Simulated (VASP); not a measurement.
# SnO in VASP: notebook

Runs on SnO. Level: PBE+D3(BJ). Tasks: single point.

All numbers are computed with VASP 6.6.1; they aren't measurements. Logs are shortened: lines on timing, memory, paths and dates and some standing lists are left out, and cuts for length are marked.

## Step 1: The cell of the first run

The cell holds a slab with vacuum, 4 atoms: a = 3.668 Å, b = 3.668 Å, c = 30.635 Å, α = 90.00°, β = 90.00°, γ = 90.00°.

## Step 2: Single point, PBE+D3(BJ) (biaxial strain -0.040, then relaxed in part)

INCAR

```
SYSTEM = SnO
PREC = Accurate
ENCUT = 1000
EDIFF = 1E-6
ISMEAR = 0
SIGMA = 0.02
LREAL = .FALSE.
LASPH = .TRUE.
NELM = 120
ALGO = Normal
ISIF = 2
LWAVE = .FALSE.
LCHARG = .FALSE.
LDIPOL = .TRUE.
IDIPOL = 3
DIPOL = 0.5 0.5 0.500
GGA = PE
IVDW = 12
NBANDS = 28
GGA_COMPAT = .FALSE.
NELMDL = -8
```

KPOINTS

```
regular mesh
0
G
  6 6 1
  0 0 0
```

POSCAR

```
SnO
1.0
    3.6677367704     -0.0000138876      0.0000000000
    0.0000138876      3.6677367704      0.0000000000
    0.0000000000      0.0000000000     30.6349243850
Sn O
2 2
Direct
    0.7500000000      0.2500000000      0.4598739421
    0.2500000000      0.7500000000      0.5401260579
    0.2500000000      0.2500000000      0.5000000000
    0.7500000000      0.7500000000      0.5000000000
```

Potentials or basis: VASP PAW PBE potentials, release 64 (Sn_d, O_h).

On the command line:

```sh
cat potpaw_PBE.64/Sn_d/POTCAR potpaw_PBE.64/O_h/POTCAR > POTCAR
mpirun -np 1 vasp_std > vasp.out
```

OUTCAR:

```text
SYSTEM = SnO
   PREC = Accurate
   ENCUT = 1000
   EDIFF = 1E-6
   ISMEAR = 0
   LREAL = .FALSE.
   LASPH = .TRUE.
   NELM = 120
   ISIF = 2
   GGA = PE
   IVDW = 12
   NELMDL = -8
 IVDW          = 12

 ion  position               nearest neighbor table
   1  0.750  0.250  0.460-   3 2.21   4 2.21   4 2.21   3 2.21   2 3.57   2 3.57   2 3.57   2 3.57

   2  0.250  0.750  0.540-   3 2.21   4 2.21   3 2.21   4 2.21   1 3.57   1 3.57   1 3.57   1 3.57

   3  0.250  0.250  0.500-   1 2.21   2 2.21   2 2.21   1 2.21
   4  0.750  0.750  0.500-   1 2.21   2 2.21   1 2.21   2 2.21

  LATTYP: Found a simple tetragonal cell.
 ALAT       =     3.6677367704
 C/A-ratio  =     8.3525417178

  Lattice vectors:

 A1 = (   3.6677367704,  -0.0000138876,   0.0000000000)
 A2 = (   0.0000138876,   3.6677367704,   0.0000000000)
 A3 = (   0.0000000000,   0.0000000000,  30.6349243850)

Analysis of symmetry for initial positions (statically):
=====================================================================
 Subroutine PRICEL returns:
 Original cell was already a primitive cell.

 Routine SETGRP: Setting up the symmetry group for a
 simple tetragonal supercell.

 Subroutine GETGRP returns: Found 16 space group operations
 (whereof  4 operations were pure point group operations)
 out of a pool of 16 trial point group operations.

The static configuration has the point symmetry C_2h.
 The point group associated with its full space group is D_4h.

Analysis of symmetry for dynamics (positions and initial velocities):
=====================================================================
 Subroutine PRICEL returns:
 Original cell was already a primitive cell.

 Routine SETGRP: Setting up the symmetry group for a
 simple tetragonal supercell.

 Subroutine GETGRP returns: Found 16 space group operations
 (whereof  4 operations were pure point group operations)
 out of a pool of 16 trial point group operations.

The dynamic configuration has the point symmetry C_2h.
 The point group associated with its full space group is D_4h.

 Subroutine INISYM returns: Found 16 space group operations
 (whereof  4 operations are pure point group operations),
 and found     1 'primitive' translations

----------------------------------------------------------------------------------------

                                     Primitive cell

  volume of cell :     412.1100

  direct lattice vectors                    reciprocal lattice vectors
     3.667736770 -0.000013888  0.000000000     0.272647701 -0.000001032  0.000000000
     0.000013888  3.667736770  0.000000000     0.000001032  0.272647701  0.000000000
[... 82 lines left out ...]
   POTIM  = 0.5000    time-step for ionic-motion
   TEBEG  =    0.0;   TEEND  =   0.0 temperature during run
   PSTRESS=    0.0 pullay stress
   NELECT =      40.0000    total number of electrons
   NUPDOWN=      -1.0000    fix difference up-down
   EMIN   =  10.00;   EMAX   =-10.00  energy-range for DOS
   EFERMI =   0.00;   METHOD = LEGACY
   ISMEAR =     0;   SIGMA  =   0.02  broadening in eV -4-tet -1-fermi 0-gaus
   EFERMI_NEDOS =   21; number of points for ismear=-14 and -15
   IALGO  =     38    algorithm
   IMIX   =      4    mixing-type and parameters
     AMIX     =   0.40;   BMIX     =  1.00
     AMIX_MAG =   1.60;   BMIX_MAG =  1.00
  volume/ion in A,a.u.               =     103.03       695.26
  Fermi-wavevector in a.u.,A,eV,Ry     =   0.752357  1.421748  7.701450  0.566041
  Thomas-Fermi vector in A             =   1.849549
   LORBIT       =      0    0 simple, 1 ext, 2 COOP (PROOUT), +10 PAW based schemes
   GGA     = PE    functional components
   LHFCALC =     F    Hartree Fock is set to
   AEXX    =    0.0000 exact exchange contribution
   IVDW    =    12    specifies the selected vdW correction
   LEPSILON=     F    determine dielectric tensor
   LRPA    =     F    only Hartree local field effects (RPA)
 non-spin polarized calculation
 Gauss-broadening in eV      SIGMA  =   0.02
  energy-cutoff  :     1000.00
  volume of cell :      412.11
 maximum number of plane-waves:     29699
 NGX is ok and might be reduce to    40

 number of electron      39.9999999 magnetization

 dipolmoment           0.000000      0.000000     -0.000000 electrons x Angstroem

 Free energy of the ion-electron system (eV)
  ---------------------------------------------------
  ext. energy  EPLUGINS =         0.00000000
  ---------------------------------------------------
  free energy    TOTEN  =       -22.42293036 eV

  energy without entropy =      -22.42293036  energy(sigma->0) =      -22.42293036

 E-fermi :  -3.4928     XC(G=0):  -2.1880

 val. band max:       -3.6414010950   @ k =   0.3333   0.1667   0.0000
 cond. band min:      -0.4973941383   @ k =   0.5000   0.0000   0.0000
 fundamental gap:      3.1440069568
 Fermi energy:        -3.4928340124

 k-point     1 :       0.0000    0.0000    0.0000
  band No.  band energies     occupation
      1     -24.1220      2.00000
      2     -23.7294      2.00000
      3     -23.6411      2.00000
      4     -23.6411      2.00000
      5     -23.6307      2.00000
      6     -23.6020      2.00000
[... 299 lines left out ...]
     27       4.5704      0.00000
     28       4.5704      0.00000

------------------------ aborting loop because EDIFF is reached ----------------------------------------

 vacuum level on the upper side and lower side of the slab       (xc-potential included)        -0.007        -0.007

 Edisp (eV)   -0.59334

 E8    (eV) :    -0.2681

  FORCE on cell =-STRESS in cart. coord.  units (eV):
  Direction    XX          YY          ZZ          XY          YZ          ZX
  --------------------------------------------------------------------------------------
  -------------------------------------------------------------------------------------
  Total       3.22576     3.22576     0.20731     0.00000    -0.00000     0.00000
  in kB      12.54091    12.54091     0.80595     0.00000    -0.00000     0.00000
  external pressure =        8.63 kB  Pullay stress =        0.00 kB

 VOLUME and BASIS-vectors are now :
 -----------------------------------------------------------------------------
  energy-cutoff  :     1000.00
  volume of cell :      412.11
      direct lattice vectors                 reciprocal lattice vectors
     3.667736770 -0.000013888  0.000000000     0.272647701 -0.000001032  0.000000000
     0.000013888  3.667736770  0.000000000     0.000001032  0.272647701  0.000000000
     0.000000000  0.000000000 30.634924385     0.000000000  0.000000000  0.032642483

 POSITION                                       TOTAL-FORCE (eV/Angst)
 -----------------------------------------------------------------------------------
      2.75081      0.91692     14.08820        -0.000000     -0.000000     -0.086553
      0.91694      2.75080     16.54672         0.000000     -0.000000      0.086553
      0.91694      0.91693     15.31746         0.000000      0.000000     -0.000000
      2.75081      2.75079     15.31746         0.000000      0.000000      0.000000
 -----------------------------------------------------------------------------------
    total drift:                                0.000000      0.000000      0.000000

  FREE ENERGIE OF THE ION-ELECTRON SYSTEM (eV)
  ---------------------------------------------------
  free  energy   TOTEN  =       -23.0162692251 eV

  energy  without entropy=      -23.0162692251  energy(sigma->0) =      -23.01626923

 vacuum level on the upper side and lower side of the slab         1.978         1.978
```

OSZICAR:

```text
N       E                     dE             d eps       ncg     rms          rms(c)
DAV:   1     0.435016325616E+03    0.43502E+03   -0.22660E+04   608   0.187E+03
DAV:   2     0.872932015064E+02   -0.34772E+03   -0.33522E+03   676   0.350E+02
DAV:   3    -0.163798257108E+02   -0.10367E+03   -0.99872E+02   984   0.164E+02
[... 19 lines left out ...]
DAV:  23    -0.224229247166E+02   -0.83108E-05   -0.22117E-07   496   0.219E-03    0.489E-04
DAV:  24    -0.224229275196E+02   -0.28030E-05   -0.64969E-08   508   0.123E-03    0.391E-04
DAV:  25    -0.224229289160E+02   -0.13964E-05   -0.83186E-09   528   0.109E-03    0.216E-04
DAV:  26    -0.224229299688E+02   -0.10528E-05   -0.46822E-09   520   0.842E-04    0.135E-04
DAV:  27    -0.224229303596E+02   -0.39082E-06    0.72405E-09   500   0.613E-04
   1 F= -.23016269E+02 E0= -.23016269E+02  d E =-.272069E-26
```

stdout:

```text
POSCAR found type information on POSCAR SnO
 POSCAR found :  2 types and       4 ions
 scaLAPACK will be used
 LDA part: xc-table for (Slater+PW92), standard interpolation
 POSCAR, INCAR and KPOINTS ok, starting setup
 FFT: planning ... GRIDC
 FFT: planning ... GRID_SOFT
 FFT: planning ... GRID
 WAVECAR not read
 entering main loop
```

Wall time 15 min (1 thread of Intel Xeon Platinum 8259CL at 2.50GHz (Skylake/Cascade Lake), shared host); peak memory 1.1 GiB.

What came out:

- Free energy: -23.0163 eV
- Largest force: 0.087 eV/Å
- Band gap on the k mesh: 3.14 eV (least direct gap 3.25 eV)
- Dispersion energy per atom: -0.148 eV

Forces in eV/Å, atoms in the order of the input:
```
Sn   0.000  0.000 -0.087
Sn   0.000  0.000  0.087
O    0.000  0.000  0.000
O    0.000  0.000  0.000
```

Caveat: the cell differs from its parent crystal (biaxial strain -0.040, then relaxed in part); spin-orbit coupling is left out, which moves the levels of the heavy elements.

(Continued in part 2 of 2.)
